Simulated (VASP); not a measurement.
Write the native input for VASP 6.6.1 that does the following.

| Item | Value |
| --- | --- |
| Task | relaxation of cell and atoms |
| Functional | PBEsol |
| Potentials or basis | VASP PAW PBE potentials, release 64 (Mo_sv) |
| Cutoff | 600 eV |
| k mesh | 11 × 11 × 10 |
| Occupations | fermi-dirac, width 0.05 eV |
| Spin | no spin polarisation |
| Target pressure | 2 GPa |
| Dipole correction | no |
| Further INCAR settings | ALGO = Fast; EDIFF = 1e-06; IBRION = 2; EDIFFG = -0.01; NSW = 60; ISIF = 3 |

The structure of Mo lies in POSCAR:

```
Mo
1.0
    2.8244807000     -0.0180516400     -0.0483609000
   -1.4278735300      2.3175461800      0.0145522700
   -0.0451728600     -0.0103847700      2.5373308300
Mo
1
Direct
    0.0000000000      0.0000000000      0.5000000000
```

The input as run:

INCAR

```
SYSTEM = Mo
PREC = Accurate
ENCUT = 600
EDIFF = 1E-6
ISMEAR = -1
SIGMA = 0.05
LREAL = .FALSE.
LASPH = .TRUE.
NELM = 60
ALGO = Fast
ISIF = 3
LWAVE = .FALSE.
LCHARG = .FALSE.
GGA = PS
IBRION = 2
NSW = 60
EDIFFG = -0.01
PSTRESS = 20.0
```

KPOINTS

```
regular mesh
0
G
  11 11 10
  0 0 0
```

Potentials or basis: VASP PAW PBE potentials, release 64 (Mo_sv).

Launch:

```bash
$ cat potpaw_PBE.64/Mo_sv/POTCAR > POTCAR
$ mpirun -np 1 vasp_std > vasp.out
```

Results of the run:

| Item | Value |
| --- | --- |
| Relaxed volume | 15.25 Å³/atom |
| Relaxed cell | a = 3.118 Å, b = 2.717 Å, c = 2.687 Å, α = 70.73°, β = 125.12°, γ = 125.02° |
| Space group after relaxing (to 0.1 Å) | Im-3m (No. 229) |
| Energy change on relaxing (the run minimises the enthalpy) | -861.9 meV/atom |
| Ionic steps | 40 |
| Pressure after relaxing | 2.0 GPa |
| Band gap on the k mesh | zero (bands 7 and 8 overlap by 4.97 eV) |

Caveat: the cell is relaxed towards a set pressure, so the run minimises the enthalpy, not the energy; the PAW data sets were made with another functional, which shifts forces and pressure a little.

Wall time 15 min on 1 thread of Intel(R) Xeon(R) Platinum 8559C (Emerald Rapids), on a shared host, peak memory 0.34 GiB.
